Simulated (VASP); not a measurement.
# TaGaS2N (an interface model) in VASP: single point with PBE+D3(BJ)

Aim: the single point of TaGaS2N (an interface model) with PBE+D3(BJ).

Everything below comes from runs of VASP 6.6.1. Logs are shortened: lines on timing, memory, paths and dates and some standing lists are left out, and cuts for length are marked.

## (1) The cell of the first run

The cell holds layers of an interface, 5 atoms: a = 3.259 Å, b = 3.259 Å, c = 21.320 Å, α = 90.00°, β = 90.00°, γ = 120.00°.

## (2) Single point, PBE+D3(BJ)

File INCAR:

```
  PREC = Accurate
  ENCUT = 520
  EDIFF = 1E-6
  ISMEAR = 0
  SIGMA = 0.04
  LREAL = False
  LASPH = True
  NELM = 120
  ALGO = Normal
  ISIF = 2
  LWAVE = False
  LCHARG = False
  LDIPOL = True
  IDIPOL = 3
  DIPOL = 0.5 0.5 0.514
  GGA = PE
  IVDW = 12
  NBANDS = 28
  GGA_COMPAT = False
  NELMDL = -8
```

File KPOINTS:

```
regular mesh
0
Gamma
  12 12 1
```

File POSCAR:

```
TaGaS2N
1.0
    3.2591232311      0.0000000000      0.0000000000
   -1.6295616155      2.8224835122      0.0000000000
    0.0000000000      0.0000000000     21.3200000000
S Ta Ga N
2 1 1 1
Direct
    0.6666666667      0.3333333333      0.3524843640
    0.6666666667      0.3333333333      0.5010026147
    0.3333333333      0.6666666667      0.4268310527
    0.0000000000      0.0000000000      0.6444536435
    0.3333333333      0.6666666667      0.6465228841
```

Potentials or basis: VASP PAW PBE potentials, release 64 (S, Ta_pv, Ga_d, N).

Run with:

```bash
cat potpaw_PBE.64/S/POTCAR potpaw_PBE.64/Ta_pv/POTCAR potpaw_PBE.64/Ga_d/POTCAR potpaw_PBE.64/N/POTCAR > POTCAR
mpirun -np 1 vasp_std > vasp.out
```

OUTCAR:

```text
PREC = Accurate
   ENCUT = 520
   EDIFF = 1E-6
   ISMEAR = 0
   LREAL = False
   LASPH = True
   NELM = 120
   ISIF = 2
   GGA = PE
   IVDW = 12
   NELMDL = -8
 IVDW          = 12

 ion  position               nearest neighbor table
   1  0.667  0.333  0.352-   3 2.46   3 2.46   3 2.46
   2  0.667  0.333  0.501-   3 2.46   3 2.46   3 2.46
   3  0.333  0.667  0.427-   2 2.46   2 2.46   2 2.46   1 2.46   1 2.46   1 2.46
   4  0.000  0.000  0.644-   5 1.88   5 1.88   5 1.88
   5  0.333  0.667  0.647-   4 1.88   4 1.88   4 1.88

  LATTYP: Found a hexagonal cell.
 ALAT       =     3.2591232311
 C/A-ratio  =     6.5416366575

  Lattice vectors:

 A1 = (   3.2591232311,   0.0000000000,   0.0000000000)
 A2 = (  -1.6295616155,   2.8224835122,   0.0000000000)
 A3 = (   0.0000000000,   0.0000000000,  21.3200000000)

Analysis of symmetry for initial positions (statically):
=====================================================================
 Subroutine PRICEL returns:
 Original cell was already a primitive cell.

 Routine SETGRP: Setting up the symmetry group for a
 hexagonal supercell.

 Subroutine GETGRP returns: Found  6 space group operations
 (whereof  6 operations were pure point group operations)
 out of a pool of 24 trial point group operations.

The static configuration has the point symmetry C_3v.

Analysis of symmetry for dynamics (positions and initial velocities):
=====================================================================
 Subroutine PRICEL returns:
 Original cell was already a primitive cell.

 Routine SETGRP: Setting up the symmetry group for a
 hexagonal supercell.

 Subroutine GETGRP returns: Found  6 space group operations
 (whereof  6 operations were pure point group operations)
 out of a pool of 24 trial point group operations.

The dynamic configuration has the point symmetry C_3v.

 Subroutine INISYM returns: Found  6 space group operations
 (whereof  6 operations are pure point group operations),
 and found     1 'primitive' translations

----------------------------------------------------------------------------------------

                                     Primitive cell

  volume of cell :     196.1189

  direct lattice vectors                    reciprocal lattice vectors
     3.259123231  0.000000000  0.000000000     0.306830988  0.177148953  0.000000000
    -1.629561615  2.822483512  0.000000000     0.000000000  0.354297907  0.000000000
     0.000000000  0.000000000 21.320000000     0.000000000  0.000000000  0.046904315

  length of vectors
     3.259123231  3.259123231 21.320000000     0.354297907  0.354297907  0.046904315

  position of ions in fractional coordinates (direct lattice)
     0.666666667  0.333333333  0.352484364
     0.666666667  0.333333333  0.501002615
     0.333333333  0.666666667  0.426831053
     0.000000000  0.000000000  0.644453644
     0.333333333  0.666666667  0.646522884

  ion indices of the primitive-cell ions
   primitive index   ion index
                 1           1
                 2           2
                 3           3
                 4           4
                 5           5

----------------------------------------------------------------------------------------

 KPOINTS: regular mesh

Automatic generation of k-mesh.
 Grid dimensions read from file:
 generate k-points for:   12   12    1

 Generating k-lattice:

  Cartesian coordinates                     Fractional coordinates (reciprocal lattice)
     0.025569249  0.014762413  0.000000000     0.083333333  0.000000000  0.000000000
     0.000000000  0.029524826  0.000000000     0.000000000  0.083333333  0.000000000
     0.000000000  0.000000000  0.046904315     0.000000000  0.000000000  1.000000000

  Length of vectors
     0.029524826  0.029524826  0.046904315

  Shift w.r.t. Gamma in fractional coordinates (k-lattice)
     0.000000000  0.000000000  0.000000000

 Subroutine IBZKPT returns following result:
 ===========================================

 Found     19 irreducible k-points:

 Following reciprocal coordinates:
            Coordinates               Weight
  0.000000  0.000000  0.000000      1.000000
  0.083333  0.000000  0.000000      6.000000
  0.166667  0.000000  0.000000      6.000000
  0.250000  0.000000  0.000000      6.000000
  0.333333  0.000000  0.000000      6.000000
  0.416667  0.000000  0.000000      6.000000
[... 11 lines left out ...]
  0.333333  0.250000  0.000000     12.000000
  0.333333  0.333333  0.000000      2.000000
   k-points           NKPTS =     19   k-points in BZ     NKDIM =     19   number of bands    NBANDS=     28
   number of dos      NEDOS =    301   number of ions     NIONS =      5
   total plane-waves  NPLWV =  92160
   dimension x,y,z NGX =    24 NGY =   24 NGZ =  160
   dimension x,y,z NGXF=    48 NGYF=   48 NGZF=  320
   ions per type =               2   1   1   1
   NGX,Y,Z   is equivalent  to a cutoff of  12.24, 12.24, 12.48 a.u.
   NGXF,Y,Z  is equivalent  to a cutoff of  24.48, 24.48, 24.95 a.u.
 SYSTEM =  unknown system
   PREC   = accura    normal or accurate (medium, high low for compatibility)
   ISTART =      0    job   : 0-new  1-cont  2-samecut
   ICHARG =      2    charge: 1-file 2-atom 10-const
   ISPIN  =      1    spin polarized calculation?
   LNONCOLLINEAR =      F non collinear calculations
   LSORBIT =      F    spin-orbit coupling
   LASPH  =      T    aspherical Exc in radial PAW
   ENCUT  =  520.0 eV  38.22 Ry    6.18 a.u.   6.06  6.06 39.64*2*pi/ulx,y,z
   NELM   =    120;   NELMIN=  2; NELMDL= -8     # of ELM steps
   EDIFF  = 0.1E-05   stopping-criterion for ELM
   LREAL  =      F    real-space projection
   EDIFFG = 0.1E-04   stopping-criterion for IOM
   NSW    =      0    number of steps for IOM
   IBRION =     -1    ionic relax: 0-MD 1-quasi-New 2-CG
   NFREE  =      0    steps in history (QN), initial steepest desc. (CG)
   ISIF   =      2    stress and relaxation
   ISYM   =      2    0-nonsym 1-usesym 2-fastsym
   POTIM  = 0.5000    time-step for ionic-motion
   TEBEG  =    0.0;   TEEND  =   0.0 temperature during run
   PSTRESS=    0.0 pullay stress
   NELECT =      41.0000    total number of electrons
   NUPDOWN=      -1.0000    fix difference up-down
   EMIN   =  10.00;   EMAX   =-10.00  energy-range for DOS
   EFERMI =   0.00;   METHOD = LEGACY
   ISMEAR =     0;   SIGMA  =   0.04  broadening in eV -4-tet -1-fermi 0-gaus
   EFERMI_NEDOS =   21; number of points for ismear=-14 and -15
   IALGO  =     38    algorithm
   IMIX   =      4    mixing-type and parameters
     AMIX     =   0.40;   BMIX     =  1.00
     AMIX_MAG =   1.60;   BMIX_MAG =  1.00
  volume/ion in A,a.u.               =      39.22       264.70
  Fermi-wavevector in a.u.,A,eV,Ry     =   0.971620  1.836095 12.844510  0.944045
  Thomas-Fermi vector in A             =   2.101852
   LORBIT       =      0    0 simple, 1 ext, 2 COOP (PROOUT), +10 PAW based schemes
   GGA     = PE    functional components
   LHFCALC =     F    Hartree Fock is set to
   AEXX    =    0.0000 exact exchange contribution
   IVDW    =    12    specifies the selected vdW correction
   LEPSILON=     F    determine dielectric tensor
   LRPA    =     F    only Hartree local field effects (RPA)
 non-spin polarized calculation
 Gauss-broadening in eV      SIGMA  =   0.04
  energy-cutoff  :      520.00
  volume of cell :      196.12
 maximum number of plane-waves:      5358
   NGX = 13   NGY = 13   NGZ = 79

 dipolmoment           0.000000      0.000000      0.004302 electrons x Angstroem

 number of electron      41.0000002 magnetization

 dipolmoment           0.000000      0.000000     -0.023663 electrons x Angstroem

 Free energy of the ion-electron system (eV)
  ---------------------------------------------------
  ext. energy  EPLUGINS =         0.00000000
  ---------------------------------------------------
  free energy    TOTEN  =       -34.57237906 eV

  energy without entropy =      -34.57081906  energy(sigma->0) =      -34.57159906

 E-fermi :  -1.3748     XC(G=0):  -5.0672

 val. band max:       -1.3777382496   @ k =   0.3333   0.3333   0.0000
 cond. band min:      -1.2535533920   @ k =   0.3333   0.1667   0.0000
 fundamental gap:      0.1241848576
 Fermi energy:        -1.3747591570

 k-point     1 :       0.0000    0.0000    0.0000
  band No.  band energies     occupation
      1     -35.7377      2.00000
      2     -35.5757      2.00000
      3     -35.5757      2.00000
      4     -16.4816      2.00000
      5     -15.5372      2.00000
      6     -14.7902      2.00000
[... 20 lines left out ...]
     27       3.6918      0.00000
     28       3.7521      0.00000

 k-point     2 :       0.0833    0.0000    0.0000
  band No.  band energies     occupation
      1     -35.7328      2.00000
      2     -35.6016      2.00000
      3     -35.5816      2.00000
      4     -16.4341      2.00000
      5     -15.4313      2.00000
      6     -14.7954      2.00000
[... 20 lines left out ...]
     27       3.8526      0.00000
     28       4.1174      0.00000

 k-point     3 :       0.1667    0.0000    0.0000
  band No.  band energies     occupation
      1     -35.7194      2.00000
      2     -35.6719      2.00000
      3     -35.5976      2.00000
      4     -16.3092      2.00000
      5     -15.1314      2.00000
      6     -14.8039      2.00000
[... 20 lines left out ...]
     27       4.2062      0.00000
     28       4.6525      0.00000

 k-point     4 :       0.2500    0.0000    0.0000
  band No.  band energies     occupation
      1     -35.7663      2.00000
      2     -35.7009      2.00000
      3     -35.6195      2.00000
      4     -16.1547      2.00000
      5     -14.8033      2.00000
      6     -14.6993      2.00000
[... 20 lines left out ...]
     27       4.4648      0.00000
     28       5.1865      0.00000

 k-point     5 :       0.3333    0.0000    0.0000
  band No.  band energies     occupation
      1     -35.8590      2.00000
      2     -35.6825      2.00000
      3     -35.6413      2.00000
      4     -16.0256      2.00000
      5     -14.7853      2.00000
      6     -14.6855      2.00000
[... 20 lines left out ...]
     27       4.1514      0.00000
     28       5.5009      0.00000

 k-point     6 :       0.4167    0.0000    0.0000
  band No.  band energies     occupation
      1     -35.9259      2.00000
      2     -35.6689      2.00000
      3     -35.6571      2.00000
      4     -15.9503      2.00000
      5     -14.7645      2.00000
      6     -14.7027      2.00000
[... 308 lines left out ...]
      5     -14.7844      2.00000
      6     -14.7025      2.00000
[... 20 lines left out ...]
     27       4.5484      0.00000
     28       5.4329      0.00000

 k-point    17 :       0.2500    0.2500    0.0000
  band No.  band energies     occupation
      1     -35.8815      2.00000
      2     -35.7344      2.00000
      3     -35.6639      2.00000
      4     -15.9007      2.00000
      5     -14.8046      2.00000
      6     -14.6934      2.00000
[... 20 lines left out ...]
     27       5.0062      0.00000
     28       6.0710      0.00000

 k-point    18 :       0.3333    0.2500    0.0000
  band No.  band energies     occupation
      1     -35.8859      2.00000
      2     -35.7719      2.00000
      3     -35.6572      2.00000
      4     -15.8618      2.00000
      5     -14.8011      2.00000
      6     -14.6961      2.00000
[... 20 lines left out ...]
     27       5.1678      0.00000
     28       5.8929      0.00000

 k-point    19 :       0.3333    0.3333    0.0000
  band No.  band energies     occupation
      1     -35.8573      2.00000
      2     -35.8162      2.00000
      3     -35.6547      2.00000
      4     -15.8446      2.00000
      5     -14.8051      2.00000
      6     -14.6934      2.00000
[... 20 lines left out ...]
     27       5.5773      0.00000
     28       5.6774      0.00000

------------------------ aborting loop because EDIFF is reached ----------------------------------------

 vacuum level on the upper side and lower side of the slab       (xc-potential included)        -0.235         0.214

 Edisp (eV)   -1.32739

 E8    (eV) :    -0.5842

  FORCE on cell =-STRESS in cart. coord.  units (eV):
  Direction    XX          YY          ZZ          XY          YZ          ZX
  --------------------------------------------------------------------------------------
  -------------------------------------------------------------------------------------
  Total      -0.32519    -0.32519    -0.02149    -0.00000    -0.00000    -0.00000
  in kB      -2.65665    -2.65665    -0.17557    -0.00000    -0.00000    -0.00000
  external pressure =       -1.83 kB  Pullay stress =        0.00 kB

 VOLUME and BASIS-vectors are now :
 -----------------------------------------------------------------------------
  energy-cutoff  :      520.00
  volume of cell :      196.12
      direct lattice vectors                 reciprocal lattice vectors
     3.259123231  0.000000000  0.000000000     0.306830988  0.177148953  0.000000000
    -1.629561615  2.822483512  0.000000000     0.000000000  0.354297907  0.000000000
     0.000000000  0.000000000 21.320000000     0.000000000  0.000000000  0.046904315

 POSITION                                       TOTAL-FORCE (eV/Angst)
 -----------------------------------------------------------------------------------
      1.62956      0.94083      7.51497        -0.000000      0.000000     -0.005632
      1.62956      0.94083     10.68138        -0.000000      0.000000      0.004875
     -0.00000      1.88166      9.10004        -0.000000      0.000000     -0.000830
      0.00000      0.00000     13.73975        -0.000000     -0.000000      0.004171
     -0.00000      1.88166     13.78387         0.000000      0.000000     -0.002585
 -----------------------------------------------------------------------------------
    total drift:                                0.000005     -0.000001     -0.001299

  FREE ENERGIE OF THE ION-ELECTRON SYSTEM (eV)
  ---------------------------------------------------
  free  energy   TOTEN  =       -35.8997665238 eV

  energy  without entropy=      -35.8982065188  energy(sigma->0) =      -35.89898652

 vacuum level on the upper side and lower side of the slab         4.071         4.534
```

Run time: 4.2 min. Hardware: 1 thread of Intel Xeon 8481C, shared host; peak memory 0.38 GiB.

What came out:

```
Free energy                : -35.8998 eV
Largest force              : 0.006 eV/Å
Band gap on the k mesh     : zero (an odd number of electrons rules out a gap without spin polarisation)
Dispersion energy per atom : -0.265 eV
```

Forces on the atoms (eV/Å):
```
S    0.000  0.000 -0.006
S    0.000  0.000  0.005
Ta   0.000  0.000 -0.001
Ga   0.000  0.000  0.004
N    0.000  0.000 -0.003
```

Caveat: spin-orbit coupling is left out, which moves the levels of the heavy elements; an odd number of electrons without spin polarisation forces a metal; a magnetic or distorted state may lie lower.

The gap in the log of VASP goes by the Fermi energy; the results here count the filled bands.